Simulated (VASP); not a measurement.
Write the native input for VASP 6.6.1 that does the following.

```
Task                   : relaxation of cell and atoms
Functional             : PBE
Potentials or basis    : VASP PAW PBE potentials, release 64 (Cr_sv)
Cutoff                 : 700 eV
k mesh                 : 6 × 6 × 2
Occupations            : gaussian, width 0.1 eV
Spin                   : no spin polarisation
Dipole correction      : no
Further INCAR settings : ALGO = Normal; EDIFF = 1e-07; IBRION = 2; EDIFFG = -0.04; NSW = 90; ISIF = 3
```

The structure of Cr lies in POSCAR:

```
Cr
1.0
    2.8812770771      0.0000000000      0.0000000000
   -1.4406385386      2.4952591441      0.0000000000
    0.0000000000      0.0000000000      7.8473806572
Cr
4
Direct
    0.0000000000      0.0000000000      0.2500000000
    0.0000000000      0.0000000000      0.7500000000
    0.3333333333      0.6666666667      0.7500000000
    0.6666666667      0.3333333333      0.2500000000
```

This isn't the form of Cr at room conditions, which is bcc.

These files were run (other wordings do the same):

INCAR

```
ALGO = Normal
EDIFF = 1E-7
EDIFFG = -0.04
ENCUT = 700
GGA = PE
GGA_COMPAT = F
IBRION = 2
ISIF = 3
ISMEAR = 0
LASPH = T
LCHARG = F
LREAL = F
LWAVE = F
NELM = 120
NELMIN = 4
NSW = 90
PREC = Accurate
SIGMA = 0.1
```

KPOINTS

```
k-points
0
Gamma
  6 6 2
```

Potentials or basis: VASP PAW PBE potentials, release 64 (Cr_sv).

Command:

```sh
$ cat potpaw_PBE.64/Cr_sv/POTCAR > POTCAR
$ mpirun -np 1 vasp_std > vasp.out
```

It gave:

The relaxed volume is 13.76 Å³/atom. The relaxed cell is a = 3.789 Å, b = 3.789 Å, c = 4.426 Å, α = 90.00°, β = 90.00°, γ = 120.00° and the space group after relaxing (to 0.1 Å) is P6_3/mmc (No. 194). The pressure after relaxing is 0.0 GPa and the band gap on the k mesh is zero (bands 28 and 29 overlap by 0.20 eV).

Caveat: the k points lie up to 0.71 Å⁻¹ apart in the final cell; a cell axis changed by over 15 % at a fixed basis, so the end point is rough; the run has no spin polarisation.

It took 40 min on 1 thread of Intel(R) Xeon(R) Platinum 8259CL CPU @ 2.50GHz (Skylake/Cascade Lake), on a shared host, peak memory 0.23 GiB.
